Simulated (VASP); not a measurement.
Runs of VASP 6.6.1 on CdSe. Symmetry: F-43m, No. 216, cubic system. The conventional cell has a = 6.141 Å, b = 6.141 Å, c = 6.141 Å, α = 90.00°, β = 90.00°, γ = 90.00°. Within 3.5 Å of Cd (site symmetry -43m) lie 4 Se at 2.66 Å. Se (site symmetry -43m) has 4 Cd at 2.66 Å within 3.5 Å. 

```tsv
task	level	potentials or basis	spin	k mesh	cutoff (eV)	smearing	gap on the mesh (eV)	pressure (GPa)	moment (μB)
single point	LDA	VASP PAW LDA potentials, release 64 (Cd, Se)	non-collinear, zero start, SOC	8 × 8 × 8	520	fermi-dirac 0.05 eV	-	-2.9	0.00
single point	r2SCAN+D3(BJ)	VASP PAW PBE potentials, release 64 (Cd, Se)	collinear	8 × 8 × 8	550	methfessel-paxton 0.05 eV	1.02	-0.8	0.00
dielectric tensor	r2SCAN	VASP PAW PBE potentials, release 64 (Cd, Se)	off	8 × 8 × 8	520	gaussian 0.01 eV	1.02	-	-
single point	PBE	VASP PAW PBE potentials, release 64 (Cd, Se)	off	5 × 5 × 5	500	fermi-dirac 0.02 eV	0.54	(a)	-
```

Alike in all rows: cell as given.

Question: Fill in the values left out.

Answer: (a) 1.6.

Caveats: the PAW data sets were made with another functional, which shifts forces and pressure a little (at least some runs); three body term missing (at least some runs); semilocal functionals underestimate gaps, and a narrow one can read as zero (at least some runs).

A k mesh can miss the band edges, and rows without SOC leave out spin-orbit coupling on Cd, Se.

Time and hardware: 4 timed runs behind this (inputs of 2 atoms) took 13 s to 34 min of wall time each, on one MPI rank of Intel Xeon 6975P-C (Granite Rapids) or Intel Xeon Platinum 8259CL (Skylake/Cascade Lake). For example: PBE single point, 13 s; LDA single point with spin-orbit coupling, 58 s; r2SCAN+D3(BJ) single point, 4.6 min. Each time covers all that its run computed. The hosts were shared with other jobs, which can slow a run.
